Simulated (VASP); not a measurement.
# Mn (Im-3m) in VASP: single point with r2SCAN

Aim: the single point of Mn with r2SCAN.

All numbers are computed with VASP 6.6.1; they aren't measurements. Logs are shortened: lines on timing, memory, paths and dates and some standing lists are left out, and cuts for length are marked.

### 1 The cell of the first run

The structure is cubic, space group Im-3m (No. 229). Conventional cell: a = 2.740 Å, b = 2.740 Å, c = 2.740 Å, α = 90.00°, β = 90.00°, γ = 90.00°. Within 3.1 Å of Mn (site symmetry m-3m) lie 14 Mn at 2.37 to 2.74 Å.

This isn't the form of Mn at room conditions, which is a 58-atom cubic cell.

### 2 Single point, r2SCAN, collinear spin, ferrimagnetic start

File POSCAR:

```
Mn
1.0
    2.7400000000      0.0000000000      0.0000000000
    0.0000000000      2.7400000000      0.0000000000
    0.0000000000      0.0000000000      2.7400000000
Mn
2
Direct
    0.0000000000      0.0000000000      0.0000000000
    0.5000000000      0.5000000000      0.5000000000
```

File INCAR.step1:

```
SYSTEM = Mn
PREC     = Accurate       ! precision mode
ENCUT    = 550            ! plane-wave cutoff, eV
ISMEAR   = -1             ! smearing method
SIGMA    = 0.05           ! smearing width, eV
LREAL    = .False.        ! projectors in reciprocal space
LASPH    = .True.         ! aspherical terms in the spheres
NELM     = 200            ! most SCF steps
ISPIN    = 2              ! spin polarisation
MAGMOM   = 3.3 -1.3       ! initial moments
LMAXMIX  = 4              ! l up to which the mixer works
NBANDS   = 24             ! bands
GGA      = PE             ! functional
ALGO     = Normal         ! electronic algorithm
EDIFF    = 1E-5           ! SCF threshold, eV
LWAVE    = .True.         ! write WAVECAR
LCHARG   = .False.        ! write CHGCAR
GGA_COMPAT= .False.
```

File INCAR.step2:

```
SYSTEM = Mn
PREC     = Accurate       ! precision mode
ENCUT    = 550            ! plane-wave cutoff, eV
EDIFF    = 1E-6           ! SCF threshold, eV
ISMEAR   = -1             ! smearing method
SIGMA    = 0.05           ! smearing width, eV
LREAL    = .False.        ! projectors in reciprocal space
LASPH    = .True.         ! aspherical terms in the spheres
NELM     = 200            ! most SCF steps
ALGO     = Normal         ! electronic algorithm
ISIF     = 2              ! what is computed and relaxed
LWAVE    = .False.        ! write WAVECAR
LCHARG   = .False.        ! write CHGCAR
ISPIN    = 2              ! spin polarisation
MAGMOM   = 3.3 -1.3       ! initial moments
LORBIT   = 11             ! projections on sites
LMAXMIX  = 4              ! l up to which the mixer works
METAGGA  = R2SCAN         ! meta-GGA
LMIXTAU  = .True.       
NBANDS   = 24             ! bands
ISTART   = 1            
GGA_COMPAT= .False.
```

File KPOINTS:

```
regular mesh
0
Gamma
  6 6 6
  0 0 0
```

Potentials or basis: VASP PAW PBE potentials, release 64 (Mn_pv).

Started as:

```bash
cat potpaw_PBE.64/Mn_pv/POTCAR > POTCAR
cp INCAR.step1 INCAR
mpirun -np 1 vasp_std > vasp.out
cp INCAR.step2 INCAR
mpirun -np 1 vasp_std > vasp.out
```

OUTCAR:

```text
SYSTEM = Mn
   PREC = Accurate
   ENCUT = 550
   EDIFF = 1E-6
   ISMEAR = -1
   LREAL = .False.
   LASPH = .True.
   NELM = 200
   ISIF = 2
   ISPIN = 2
   LORBIT = 11
   METAGGA = R2SCAN
   ISTART = 1

 ion  position               nearest neighbor table
   1  0.000  0.000  0.000-   2 2.37   2 2.37   2 2.37   2 2.37   2 2.37   2 2.37   2 2.37   2 2.37

   2  0.500  0.500  0.500-   1 2.37   1 2.37   1 2.37   1 2.37   1 2.37   1 2.37   1 2.37   1 2.37

  LATTYP: Found a simple cubic cell.
 ALAT       =     2.7400000000

  Lattice vectors:

 A1 = (   2.7400000000,   0.0000000000,   0.0000000000)
 A2 = (   0.0000000000,   2.7400000000,   0.0000000000)
 A3 = (   0.0000000000,   0.0000000000,   2.7400000000)

Analysis of symmetry for initial positions (statically):
=====================================================================
 Subroutine PRICEL returns following result:

  LATTYP: Found a body centered cubic cell.
 ALAT       =     2.7400000000

  Lattice vectors:

 A1 = (   1.3700000000,   1.3700000000,  -1.3700000000)
 A2 = (  -1.3700000000,   1.3700000000,   1.3700000000)
 A3 = (   1.3700000000,  -1.3700000000,   1.3700000000)

   2 primitive cells build up your supercell.

 Routine SETGRP: Setting up the symmetry group for a
 simple cubic supercell.

 Subroutine GETGRP returns: Found 48 space group operations
 (whereof 48 operations were pure point group operations)
 out of a pool of 48 trial point group operations.

The static configuration has the point symmetry O_h .

Analysis of symmetry for dynamics (positions and initial velocities):
=====================================================================
 Subroutine PRICEL returns following result:

  LATTYP: Found a body centered cubic cell.
 ALAT       =     2.7400000000

  Lattice vectors:

 A1 = (   1.3700000000,   1.3700000000,  -1.3700000000)
 A2 = (  -1.3700000000,   1.3700000000,   1.3700000000)
 A3 = (   1.3700000000,  -1.3700000000,   1.3700000000)

   2 primitive cells build up your supercell.

 Routine SETGRP: Setting up the symmetry group for a
 simple cubic supercell.

 Subroutine GETGRP returns: Found 48 space group operations
 (whereof 48 operations were pure point group operations)
 out of a pool of 48 trial point group operations.

The dynamic configuration has the point symmetry O_h .
[... 122 lines left out ...]
   EFERMI =   0.00;   METHOD = LEGACY
   ISMEAR =    -1;   SIGMA  =   0.05  broadening in eV -4-tet -1-fermi 0-gaus
   EFERMI_NEDOS =   21; number of points for ismear=-14 and -15
   IALGO  =     38    algorithm
   IMIX   =      4    mixing-type and parameters
     AMIX     =   0.40;   BMIX     =  1.00
     AMIX_MAG =   1.60;   BMIX_MAG =  1.00
  volume/ion in A,a.u.               =      10.29        69.41
  Fermi-wavevector in a.u.,A,eV,Ry     =   1.770036  3.344883 42.627417  3.133027
  Thomas-Fermi vector in A             =   2.836906
   LORBIT       =     11    0 simple, 1 ext, 2 COOP (PROOUT), +10 PAW based schemes
   METAGGA = R2SCAN    functional components
   LHFCALC =     F    Hartree Fock is set to
   AEXX    =    0.0000 exact exchange contribution
   IVDW    =     0    specifies the selected vdW correction
   LEPSILON=     F    determine dielectric tensor
   LRPA    =     F    only Hartree local field effects (RPA)
 spin polarized calculation
  energy-cutoff  :      550.00
  volume of cell :       20.57
 maximum number of plane-waves:       624
 NGX is ok and might be reduce to    24

 number of electron      25.9999972 magnetization       2.0056870

 Free energy of the ion-electron system (eV)
  ---------------------------------------------------
  ext. energy  EPLUGINS =         0.00000000
  ---------------------------------------------------
  free energy    TOTEN  =       -28.62144827 eV

  energy without entropy =      -28.59932824  energy(sigma->0) =      -28.61038826

 E-fermi :  11.2211     XC(G=0): -15.6904

 val. band max:       11.2210046061   @ k =   0.5000   0.5000   0.1667
 cond. band min:      11.2218150799   @ k =   0.5000   0.5000   0.1667
 fundamental gap:      0.0008104738
 Fermi energy:        11.2210817388

 spin component 1

 k-point     1 :       0.0000    0.0000    0.0000
  band No.  band energies     occupation
      1     -39.6383      1.00000
      2     -39.6383      1.00000
      3     -39.6383      1.00000
      4     -39.0220      1.00000
      5     -39.0220      1.00000
      6     -39.0220      1.00000
[... 529 lines left out ...]
     23      24.9010      0.00000
     24      24.9019      0.00000
 Fermi energy:        11.2210817388

 spin component 2

 k-point     1 :       0.0000    0.0000    0.0000
  band No.  band energies     occupation
      1     -38.0807      1.00000
      2     -38.0807      1.00000
      3     -38.0807      1.00000
      4     -37.4266      1.00000
      5     -37.4266      1.00000
      6     -37.4266      1.00000
[... 529 lines left out ...]
     23      25.6004      0.00000
     24      25.6009      0.00000

------------------------ aborting loop because EDIFF is reached ----------------------------------------

  FORCE on cell =-STRESS in cart. coord.  units (eV):
  Direction    XX          YY          ZZ          XY          YZ          ZX
  --------------------------------------------------------------------------------------
  -------------------------------------------------------------------------------------
  Total        1.7312217      1.7312217      1.7312217     -0.0000000      0.0000000      0.0000000
  in kB      134.8377775    134.8377775    134.8377775     -0.0000000      0.0000000      0.0000000
  external PRESSURE =     134.8377775 kB  Pullay stress =       0.0000000 kB

 VOLUME and BASIS-vectors are now :
 -----------------------------------------------------------------------------
  energy-cutoff  :      550.00
  volume of cell :       20.57
      direct lattice vectors                 reciprocal lattice vectors
     2.740000000  0.000000000  0.000000000     0.364963504  0.000000000  0.000000000
     0.000000000  2.740000000  0.000000000     0.000000000  0.364963504  0.000000000
     0.000000000  0.000000000  2.740000000     0.000000000  0.000000000  0.364963504

 POSITION                                       TOTAL-FORCE (eV/Angst)
 -----------------------------------------------------------------------------------
      0.00000      0.00000      0.00000         0.000000      0.000000      0.000000
      1.37000      1.37000      1.37000         0.000000      0.000000      0.000000
 -----------------------------------------------------------------------------------
    total drift:                                0.000000      0.000000     -0.000000

  FREE ENERGIE OF THE ION-ELECTRON SYSTEM (eV)
  ---------------------------------------------------
  free  energy   TOTEN  =       -28.6214482689 eV

  energy  without entropy=      -28.5993282440  energy(sigma->0) =      -28.61038826

 total charge

# of ion       s       p       d       tot
------------------------------------------
    1        0.469   6.450   5.178  12.097
    2        0.469   6.450   5.178  12.097
--------------------------------------------------
tot          0.938  12.901  10.356  24.195

 magnetization (x)

# of ion       s       p       d       tot
------------------------------------------
    1       -0.011  -0.037   1.070   1.023
    2       -0.011  -0.037   1.068   1.020
--------------------------------------------------
tot         -0.022  -0.073   2.138   2.043
```

OSZICAR.step1:

```text
N       E                     dE             d eps       ncg     rms          rms(c)
DAV:   1     0.253335255241E+03    0.25334E+03   -0.14898E+04  1968   0.157E+03
DAV:   2    -0.940703012157E+01   -0.26274E+03   -0.25039E+03  2008   0.412E+02
DAV:   3    -0.199039131446E+02   -0.10497E+02   -0.10439E+02  2016   0.927E+01
[... 15 lines left out ...]
DAV:  19    -0.176714466705E+02   -0.10049E-02   -0.45399E-03  2160   0.495E-01    0.552E-01
DAV:  20    -0.176710306267E+02    0.41604E-03   -0.15669E-03  1952   0.481E-01    0.604E-01
DAV:  21    -0.176722751782E+02   -0.12446E-02   -0.28017E-02  2240   0.145E+00    0.174E-01
DAV:  22    -0.176722901672E+02   -0.14989E-04   -0.60573E-04  2144   0.211E-01    0.862E-02
DAV:  23    -0.176723256615E+02   -0.35494E-04   -0.95426E-04  1936   0.267E-01    0.203E-02
DAV:  24    -0.176723268920E+02   -0.12305E-05   -0.54060E-05  1560   0.561E-02
   1 F= -.17672327E+02 E0= -.17659412E+02  d E =-.258294E-01  mag=     1.6782
```

Run time: 2.8 min. Hardware: 1 thread of Intel Xeon 8259CL, shared host; peak memory 0.16 GiB.

Results:

```
Free energy                                           : -28.6214 eV
Pressure                                              : 13.5 GPa
Band gap on the k mesh                                : zero (filled and empty bands overlap)
Net moment                                            : 2.01 μB per cell
Site moments                                          : Mn +1.02 μB
Valence electrons inside the program's atomic spheres : Mn 12.10
```

Caveat: the k points lie up to 0.38 Å⁻¹ apart, too coarse for converged energies and pressures of a metal; the PAW data sets were made with another functional, which shifts forces and pressure a little.
